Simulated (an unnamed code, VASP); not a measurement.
One calculation of SiO2, two programs

Contents of INCAR:

```
ALGO = Normal
EDIFF = 1E-6
EDIFFG = -0.01
ENCUT = 600
GGA = CA
IBRION = 2
ISIF = 3
ISMEAR = 0
LASPH = T
LCHARG = F
LREAL = F
LWAVE = F
NELM = 100
NSW = 80
PREC = Accurate
SIGMA = 0.01
```

Contents of KPOINTS:

```
k-points
0
Gamma
  6 6 8
```

Contents of POSCAR:

```
SiO2
1.0
    4.1773000000      0.0000000000      0.0000000000
    0.0000000000      4.1773000000      0.0000000000
    0.0000000000      0.0000000000      2.6652000000
Si O
2 4
Direct
    0.0000000000      0.0000000000      0.0000000000
    0.5000000000      0.5000000000      0.5000000000
    0.3059000000      0.3059000000      0.0000000000
    0.1941000000      0.8059000000      0.5000000000
    0.6941000000      0.6941000000      0.0000000000
    0.8059000000      0.1941000000      0.5000000000
```

Input for the unnamed code:

```yaml
crystal:
  lattice:
    - [4.1773, 0.0, 0.0]
    - [0.0, 4.1773, 0.0]
    - [0.0, 0.0, 2.6652]
  atoms:
    - { symbol: Si, position: [0.0, 0.0, 0.0] }
    - { symbol: Si, position: [0.5, 0.5, 0.5] }
    - { symbol: O, position: [0.3059, 0.3059, 0.0] }
    - { symbol: O, position: [0.1941, 0.8059, 0.5] }
    - { symbol: O, position: [0.6941, 0.6941, 0.0] }
    - { symbol: O, position: [0.8059, 0.1941, 0.5] }
kpoints:
  mp_grid:
    grid: [6, 6, 8]
hamiltonian:
  xc: lda
  dispersion: none
scf:
  occupations:
    method: fixed
relax:
  cell: {}
```

Alike in both runs: task relaxation of cell and atoms; functional LDA; k mesh 6 × 6 × 8; no spin polarisation.

```csv
,VASP,unnamed code
version,VASP 6.6.1,unnamed code
potentials or method,"VASP PAW LDA potentials, release 64 (Si, O), cutoff 600 eV","plane waves, PAW"
occupations,"gaussian, width 0.01 eV",fixed
valence electrons in the cell,32,32
```

The unnamed code gave:

* relaxed volume (Å³/atom): 7.66
* relaxed length of the cell vector where the two differ most in proportion (Å): 2.661

**Question.** Estimate VASP's values.

**Answer.** Relaxed volume (Å³/atom): 7.67; relaxed length of the cell vector where the two differ most in proportion (Å): 2.665.

LDA's correlation is that of Perdew and Zunger in VASP and of Perdew and Wang (1992) in the unnamed code.
